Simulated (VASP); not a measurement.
A run of VASP 6.6.1:

Contents of POSCAR:

```
NbP
1.0
   -1.7019211471      1.7019211471      5.8444442445
    1.7019211471     -1.7019211471      5.8444442445
    1.7019211471      1.7019211471     -5.8444442445
Nb P
2 2
Direct
    0.7498223615      0.7498223615      0.0000000000
    0.4998223615      0.9998223615      0.5000000000
    0.3328062135      0.3328062135      0.0000000000
    0.0828062135      0.5828062135      0.5000000000
```

Contents of INCAR.step1:

```
PREC = Accurate
ENCUT = 520
ISMEAR = -1
SIGMA = 0.02
LREAL = False
LASPH = True
NELM = 60
NBANDS = 26
GGA = PE
ALGO = Normal
EDIFF = 1E-4
LWAVE = True
LCHARG = False
```

The input INCAR.step2:

```
PREC = Accurate
ENCUT = 520
EDIFF = 1E-7
ISMEAR = -1
SIGMA = 0.02
LREAL = False
LASPH = True
NELM = 60
ALGO = Normal
ISIF = 2
LWAVE = False
LCHARG = False
METAGGA = R2SCAN
LMIXTAU = True
NBANDS = 26
ISTART = 1
```

Contents of KPOINTS:

```
regular mesh
0
Gamma
  8 8 8
```

Potentials or basis: VASP PAW PBE potentials, release 64 (Nb_sv, P).

Launch:

```bash
$ cat potpaw_PBE.64/Nb_sv/POTCAR potpaw_PBE.64/P/POTCAR > POTCAR
$ cp INCAR.step1 INCAR
$ mpirun -np 1 vasp_std > vasp.out
$ cp INCAR.step2 INCAR
$ mpirun -np 1 vasp_std > vasp.out
```

Hardware: 1 thread of Oxide Virtual Turin-like Processor, on a shared host.

Problem. Estimate the wall time of this run.

Solution. It took 21 min on 1 thread of Oxide Virtual Turin-like Processor, with other jobs on the host, peak memory 0.36 GiB. Counts: k points 59.
